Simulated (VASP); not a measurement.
# BP in VASP: single point with r2SCAN+rVV10

Aim: the single point of BP with r2SCAN+rVV10.

Program: VASP 6.6.1. These are calculated values, not measurements. Logs are shortened: lines on timing, memory, paths and dates and some standing lists are left out, and cuts for length are marked.

## 1. The cell of the first run

The cell holds a slab with vacuum, 2 atoms: a = 3.186 Å, b = 3.186 Å, c = 21.340 Å, α = 90.00°, β = 90.00°, γ = 120.00°.

## 2. Single point, r2SCAN+rVV10

Input file POSCAR:

```
BP
1.0
    3.1860458675      0.0000000000      0.0000000000
   -1.5930229338      2.7591966589      0.0000000000
    0.0000000000      0.0000000000     21.3400000000
B P
1 1
Direct
    0.3333333333      0.6666666667      0.6535632804
    0.0000000000      0.0000000000      0.6532212745
```

Input file INCAR.step1:

```
  PREC = Accurate
  ENCUT = 460
  ISMEAR = 0
  SIGMA = 0.04
  LREAL = F
  LASPH = T
  NELM = 120
  LDIPOL = T
  IDIPOL = 3
  DIPOL = 0.5 0.5 0.653
  NBANDS = 11
  GGA = PE
  ALGO = Normal
  EDIFF = 1E-5
  LWAVE = T
  LCHARG = F
  GGA_COMPAT = F
  NELMDL = -8
```

Input file INCAR.step2:

```
  PREC = Accurate
  ENCUT = 460
  EDIFF = 1E-6
  ISMEAR = 0
  SIGMA = 0.04
  LREAL = F
  LASPH = T
  NELM = 120
  ALGO = Normal
  ISIF = 2
  LWAVE = F
  LCHARG = F
  LDIPOL = T
  IDIPOL = 3
  DIPOL = 0.5 0.5 0.653
  METAGGA = R2SCAN
  LMIXTAU = T
  LUSE_VDW = T
  IVDW_NL = 2
  BPARAM = 11.95
  CPARAM = 0.0093
  NBANDS = 11
  ISTART = 1
  GGA_COMPAT = F
```

Input file KPOINTS:

```
Automatic mesh
0
Gamma
  12 12 1
```

Potentials or basis: VASP PAW PBE potentials, release 64 (B, P).

Launch:

```console
$ cat potpaw_PBE.64/B/POTCAR potpaw_PBE.64/P/POTCAR > POTCAR
$ cp INCAR.step1 INCAR
$ mpirun -np 1 vasp_std > vasp.out
$ cp INCAR.step2 INCAR
$ mpirun -np 1 vasp_std > vasp.out
```

OUTCAR:

```text
PREC = Accurate
   ENCUT = 460
   EDIFF = 1E-6
   ISMEAR = 0
   LREAL = F
   LASPH = T
   NELM = 120
   ISIF = 2
   METAGGA = R2SCAN
   IVDW_NL = 2
   BPARAM = 11.95
   ISTART = 1

 ion  position               nearest neighbor table
   1  0.333  0.667  0.654-   2 1.84   2 1.84   2 1.84
   2  0.000  0.000  0.653-   1 1.84   1 1.84   1 1.84

  LATTYP: Found a hexagonal cell.
 ALAT       =     3.1860458675
 C/A-ratio  =     6.6979575585

  Lattice vectors:

 A1 = (   3.1860458675,   0.0000000000,   0.0000000000)
 A2 = (  -1.5930229338,   2.7591966589,   0.0000000000)
 A3 = (   0.0000000000,   0.0000000000,  21.3400000000)

Analysis of symmetry for initial positions (statically):
=====================================================================
 Subroutine PRICEL returns:
 Original cell was already a primitive cell.

 Routine SETGRP: Setting up the symmetry group for a
 hexagonal supercell.

 Subroutine GETGRP returns: Found  6 space group operations
 (whereof  6 operations were pure point group operations)
 out of a pool of 24 trial point group operations.

The static configuration has the point symmetry C_3v.

Analysis of symmetry for dynamics (positions and initial velocities):
=====================================================================
 Subroutine PRICEL returns:
 Original cell was already a primitive cell.

 Routine SETGRP: Setting up the symmetry group for a
 hexagonal supercell.

 Subroutine GETGRP returns: Found  6 space group operations
 (whereof  6 operations were pure point group operations)
 out of a pool of 24 trial point group operations.

The dynamic configuration has the point symmetry C_3v.

 Subroutine INISYM returns: Found  6 space group operations
 (whereof  6 operations are pure point group operations),
 and found     1 'primitive' translations

----------------------------------------------------------------------------------------

                                     Primitive cell

  volume of cell :     187.5984

  direct lattice vectors                    reciprocal lattice vectors
     3.186045867  0.000000000  0.000000000     0.313868677  0.181212165  0.000000000
    -1.593022934  2.759196659  0.000000000     0.000000000  0.362424330  0.000000000
     0.000000000  0.000000000 21.340000000     0.000000000  0.000000000  0.046860356

  length of vectors
     3.186045867  3.186045868 21.340000000     0.362424330  0.362424330  0.046860356

  position of ions in fractional coordinates (direct lattice)
     0.333333333  0.666666667  0.653563280
     0.000000000  0.000000000  0.653221274

  ion indices of the primitive-cell ions
   primitive index   ion index
                 1           1
                 2           2

----------------------------------------------------------------------------------------

 KPOINTS: Automatic mesh

Automatic generation of k-mesh.
 Grid dimensions read from file:
 generate k-points for:   12   12    1

 Generating k-lattice:

  Cartesian coordinates                     Fractional coordinates (reciprocal lattice)
     0.026155723  0.015101014  0.000000000     0.083333333  0.000000000  0.000000000
     0.000000000  0.030202027  0.000000000     0.000000000  0.083333333  0.000000000
     0.000000000  0.000000000  0.046860356     0.000000000  0.000000000  1.000000000

  Length of vectors
     0.030202027  0.030202027  0.046860356

  Shift w.r.t. Gamma in fractional coordinates (k-lattice)
     0.000000000  0.000000000  0.000000000

 Subroutine IBZKPT returns following result:
 ===========================================

 Found     19 irreducible k-points:

 Following reciprocal coordinates:
            Coordinates               Weight
  0.000000  0.000000  0.000000      1.000000
  0.083333  0.000000  0.000000      6.000000
  0.166667 -0.000000  0.000000      6.000000
  0.250000  0.000000  0.000000      6.000000
  0.333333  0.000000  0.000000      6.000000
  0.416667 -0.000000  0.000000      6.000000
[... 11 lines left out ...]
  0.333333  0.250000  0.000000     12.000000
  0.333333  0.333333  0.000000      2.000000
   k-points           NKPTS =     19   k-points in BZ     NKDIM =     19   number of bands    NBANDS=     11
   number of dos      NEDOS =    301   number of ions     NIONS =      2
   total plane-waves  NPLWV =  86400
   dimension x,y,z NGX =    24 NGY =   24 NGZ =  150
   dimension x,y,z NGXF=    48 NGYF=   48 NGZF=  300
   ions per type =               1   1
   NGX,Y,Z   is equivalent  to a cutoff of  12.52, 12.52, 11.69 a.u.
   NGXF,Y,Z  is equivalent  to a cutoff of  25.05, 25.05, 23.37 a.u.
 SYSTEM =  unknown system
   PREC   = accura    normal or accurate (medium, high low for compatibility)
   ISTART =      1    job   : 0-new  1-cont  2-samecut
   ICHARG =      0    charge: 1-file 2-atom 10-const
   ISPIN  =      1    spin polarized calculation?
   LNONCOLLINEAR =      F non collinear calculations
   LSORBIT =      F    spin-orbit coupling
   LASPH  =      T    aspherical Exc in radial PAW
   ENCUT  =  460.0 eV  33.81 Ry    5.81 a.u.   5.57  5.57 37.32*2*pi/ulx,y,z
   NELM   =    120;   NELMIN=  2; NELMDL=  0     # of ELM steps
   EDIFF  = 0.1E-05   stopping-criterion for ELM
   LREAL  =      F    real-space projection
   EDIFFG = 0.1E-04   stopping-criterion for IOM
   NSW    =      0    number of steps for IOM
   IBRION =     -1    ionic relax: 0-MD 1-quasi-New 2-CG
   NFREE  =      0    steps in history (QN), initial steepest desc. (CG)
   ISIF   =      2    stress and relaxation
   ISYM   =      2    0-nonsym 1-usesym 2-fastsym
   POTIM  = 0.5000    time-step for ionic-motion
   TEBEG  =    0.0;   TEEND  =   0.0 temperature during run
   PSTRESS=    0.0 pullay stress
   NELECT =       8.0000    total number of electrons
   NUPDOWN=      -1.0000    fix difference up-down
   EMIN   =  10.00;   EMAX   =-10.00  energy-range for DOS
   EFERMI =   0.00;   METHOD = LEGACY
   ISMEAR =     0;   SIGMA  =   0.04  broadening in eV -4-tet -1-fermi 0-gaus
   EFERMI_NEDOS =   21; number of points for ismear=-14 and -15
   IALGO  =     38    algorithm
   IMIX   =      4    mixing-type and parameters
     AMIX     =   0.40;   BMIX     =  1.00
     AMIX_MAG =   1.60;   BMIX_MAG =  1.00
  volume/ion in A,a.u.               =      93.80       632.99
  Fermi-wavevector in a.u.,A,eV,Ry     =   0.571955  1.080838  4.450907  0.327132
  Thomas-Fermi vector in A             =   1.612630
   LORBIT       =      0    0 simple, 1 ext, 2 COOP (PROOUT), +10 PAW based schemes
   METAGGA = R2SCAN    functional components
   LHFCALC =     F    Hartree Fock is set to
   AEXX    =    0.0000 exact exchange contribution
   IVDW_NL    =     2    kernel type
   BPARAM     =11.9500
   IVDW    =     0    specifies the selected vdW correction
   LEPSILON=     F    determine dielectric tensor
   LRPA    =     F    only Hartree local field effects (RPA)
 non-spin polarized calculation
 Gauss-broadening in eV      SIGMA  =   0.04
  energy-cutoff  :      460.00
  volume of cell :      187.60
 maximum number of plane-waves:      4255
 NGX is ok and might be reduce to    24
   NGX = 11   NGY = 11   NGZ = 75

 number of electron       8.0000001 magnetization

 dipolmoment           0.000000      0.000000      0.000066 electrons x Angstroem

 Free energy of the ion-electron system (eV)
  ---------------------------------------------------
  ext. energy  EPLUGINS =         0.00000000
  ---------------------------------------------------
  free energy    TOTEN  =       -16.21284673 eV

  energy without entropy =      -16.21284673  energy(sigma->0) =      -16.21284673

 E-fermi :  -3.4904     XC(G=0):  -1.9827

 val. band max:       -3.6991710759   @ k =   0.3333   0.3333   0.0000
 cond. band min:      -2.6211658378   @ k =   0.3333   0.3333   0.0000
 fundamental gap:      1.0780052381
 Fermi energy:        -3.4904359003

 k-point     1 :       0.0000    0.0000    0.0000
  band No.  band energies     occupation
      1     -18.2475      2.00000
      2      -8.1707      2.00000
      3      -5.4396      2.00000
      4      -5.4396      2.00000
      5       0.3806      0.00000
      6       1.3588      0.00000
      7       1.3588      0.00000
      8       1.5601      0.00000
      9       1.7328      0.00000
     10       2.6179      0.00000
     11       2.6727      0.00000

 k-point     2 :       0.0833    0.0000    0.0000
  band No.  band energies     occupation
      1     -18.1333      2.00000
      2      -8.0466      2.00000
      3      -6.0022      2.00000
      4      -5.6592      2.00000
      5       0.5007      0.00000
      6       1.2060      0.00000
      7       1.6959      0.00000
      8       1.8231      0.00000
      9       1.8756      0.00000
     10       2.8078      0.00000
     11       2.8896      0.00000

 k-point     3 :       0.1667   -0.0000    0.0000
  band No.  band energies     occupation
      1     -17.7937      2.00000
      2      -7.6771      2.00000
      3      -7.3388      2.00000
      4      -6.1665      2.00000
      5       0.6396      0.00000
      6       1.0650      0.00000
      7       2.1014      0.00000
      8       2.2888      0.00000
      9       3.0596      0.00000
     10       3.2083      0.00000
     11       3.3715      0.00000
[... 197 lines left out ...]
 k-point    18 :       0.3333    0.2500    0.0000
  band No.  band energies     occupation
      1     -14.7569      2.00000
      2     -12.0880      2.00000
      3      -9.9122      2.00000
      4      -4.2144      2.00000
      5      -2.1503      0.00000
      6       3.3525      0.00000
      7       3.4454      0.00000
      8       4.9234      0.00000
      9       6.0965      0.00000
     10       6.7119      0.00000
     11       6.8193      0.00000

 k-point    19 :       0.3333    0.3333    0.0000
  band No.  band energies     occupation
      1     -14.4593      2.00000
      2     -12.1896      2.00000
      3     -10.3671      2.00000
      4      -3.6992      2.00000
      5      -2.6212      0.00000
      6       3.0518      0.00000
      7       4.2092      0.00000
      8       5.3865      0.00000
      9       6.7480      0.00000
     10       7.6822      0.00000
     11       7.8145      0.00000

------------------------ aborting loop because EDIFF is reached ----------------------------------------

 vacuum level on the upper side and lower side of the slab       (xc-potential included)         0.023         0.016

  FORCE on cell =-STRESS in cart. coord.  units (eV):
  Direction    XX          YY          ZZ          XY          YZ          ZX
  --------------------------------------------------------------------------------------
  -------------------------------------------------------------------------------------
  Total        0.4537262      0.4537262     -0.0102911     -0.0000000      0.0000000      0.0000000
  in kB        3.8750323      3.8750323     -0.0878912     -0.0000000      0.0000000      0.0000000
  external PRESSURE =       2.5540578 kB  Pullay stress =       0.0000000 kB

 VOLUME and BASIS-vectors are now :
 -----------------------------------------------------------------------------
  energy-cutoff  :      460.00
  volume of cell :      187.60
      direct lattice vectors                 reciprocal lattice vectors
     3.186045867  0.000000000  0.000000000     0.313868677  0.181212165  0.000000000
    -1.593022934  2.759196659  0.000000000     0.000000000  0.362424330  0.000000000
     0.000000000  0.000000000 21.340000000     0.000000000  0.000000000  0.046860356

 POSITION                                       TOTAL-FORCE (eV/Angst)
 -----------------------------------------------------------------------------------
     -0.00000      1.83946     13.94704         0.000000      0.000000     -0.020060
      0.00000      0.00000     13.93974        -0.000000     -0.000000      0.020060
 -----------------------------------------------------------------------------------
    total drift:                               -0.000000      0.000000      0.000028

  FREE ENERGIE OF THE ION-ELECTRON SYSTEM (eV)
  ---------------------------------------------------
  free  energy   TOTEN  =       -16.2128467256 eV

  energy  without entropy=      -16.2128467256  energy(sigma->0) =      -16.21284673

 vacuum level on the upper side and lower side of the slab         1.562         1.559
```

It took 12 min on 1 thread of Intel Xeon 8481C, shared host; peak memory 0.61 GiB.

What came out:

```
Free energy            : -16.2128 eV
Largest force          : 0.020 eV/Å
Band gap on the k mesh : 1.08 eV
```

Forces in eV/Å, atoms in the order of the input:
```
B    0.000  0.000 -0.020
P    0.000  0.000  0.020
```

Levels at points of the mesh, in eV from the valence-band top:
| k point | band 1 | band 2 | band 3 | band 4 | band 5 | band 6 | band 7 | band 8 | band 9 |
| --- | --- | --- | --- | --- | --- | --- | --- | --- | --- |
| (0.00, 0.00, 0.00) | -14.55 | -4.47 | -1.74 | -1.74 | 4.08 | 5.06 | 5.06 | 5.26 | 5.43 |
| (0.50, 0.00, 0.00) | -11.49 | -8.90 | -3.87 | -1.12 | 1.65 | 3.24 | 8.38 | 9.32 | 9.92 |

Caveat: the PAW data sets were made with another functional, which shifts forces and pressure a little.
